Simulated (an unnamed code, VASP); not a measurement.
**CaF2 in VASP and in the unnamed code**

File INCAR:

```
SYSTEM = CaF2
PREC     = Accurate       ! precision mode
ENCUT    = 600            ! plane-wave cutoff, eV
EDIFF    = 1E-6           ! SCF threshold, eV
ISMEAR   = 0              ! smearing method
SIGMA    = 0.1            ! smearing width, eV
LREAL    = .False.        ! projectors in reciprocal space
LASPH    = .True.         ! aspherical terms in the spheres
NELM     = 120            ! most SCF steps
ALGO     = Normal         ! electronic algorithm
ISIF     = 2              ! what is computed and relaxed
LWAVE    = .False.        ! write WAVECAR
LCHARG   = .False.        ! write CHGCAR
GGA      = PE             ! functional
NBANDS   = 19             ! bands
GGA_COMPAT= .False.
```

Contents of KPOINTS:

```
regular mesh
0
Gamma
  1 1 6
  0 0 0
```

POSCAR

```
CaF2
1.0
    3.7495730000      0.0000000000      0.0000000000
    0.0000000000      3.7495730000      0.0000000000
    0.0000000000      0.0000000000      3.0228940000
Ca F
1 2
Direct
    0.0000000000      0.0000000000      0.5000000000
    0.0000000000      0.5000000000      0.0000000000
    0.5000000000      0.0000000000      0.0000000000
```

Input for the unnamed code:

```yaml
crystal:
  lattice:
    - [3.749573, 0.0, 0.0]
    - [0.0, 3.749573, 0.0]
    - [0.0, 0.0, 3.022894]
  atoms:
    - { symbol: Ca, position: [0.0, 0.0, 0.5] }
    - { symbol: F, position: [0.0, 0.5, 0.0] }
    - { symbol: F, position: [0.5, 0.0, 0.0] }
basis:
  ecutwfc: 420
kpoints:
  mp_grid: { grid: [1, 1, 6] }
hamiltonian:
  xc: pbe
scf:
  occupations: { method: gaussian, width: 0.1 }
  max_iter: 74
output:
  forces: true
  stress: true
  eigenvalues: true
```

Alike in both runs: task single point; functional PBE; k mesh 1 × 1 × 6; occupations gaussian, width 0.1 eV; no spin polarisation.

|  | VASP | unnamed code |
| --- | --- | --- |
| version | VASP 6.6.1 | unnamed code |
| potentials or method | VASP PAW PBE potentials, release 64 (Ca_sv, F), cutoff 600 eV | scalar-relativistic, plane waves, PAW |
| valence electrons in the cell | 24 | 24 |

|  | VASP | unnamed code | unnamed code less VASP |
| --- | --- | --- | --- |
| gap on the k mesh at the Fermi level (eV) | 5.54 | 5.55 | +0.011 |
| least direct gap on the mesh (eV) | 5.60 | 5.61 | +0.012 |
| pressure (GPa) | 0.3 | 0.2 | -0.10 |
| traceless stress, the component that is largest in VASP (GPa) | -13.39 | -13.44 | -0.053 |

The k mesh is coarse, so the values compare programs but aren't converged.

How long it took:

|  | VASP | unnamed code |
| --- | --- | --- |
| wall time | not given | 1 s |
| run on | 1 core | 1 thread |
| processor | Intel Xeon 8259CL | not recorded |
| launch command | `mpirun -np 1 vasp_std > vasp.out` | `dft run input.yaml --threads 1 --pin off --max-ram 1331MiB --backend cpu --events-out ev --progress --plain --runs-dir out` |

Each time is that of a single run on a host shared with other jobs, which can slow it. A run may also have computed things that aren't shown. The unnamed code was a development build. These times show the scale of the cost.
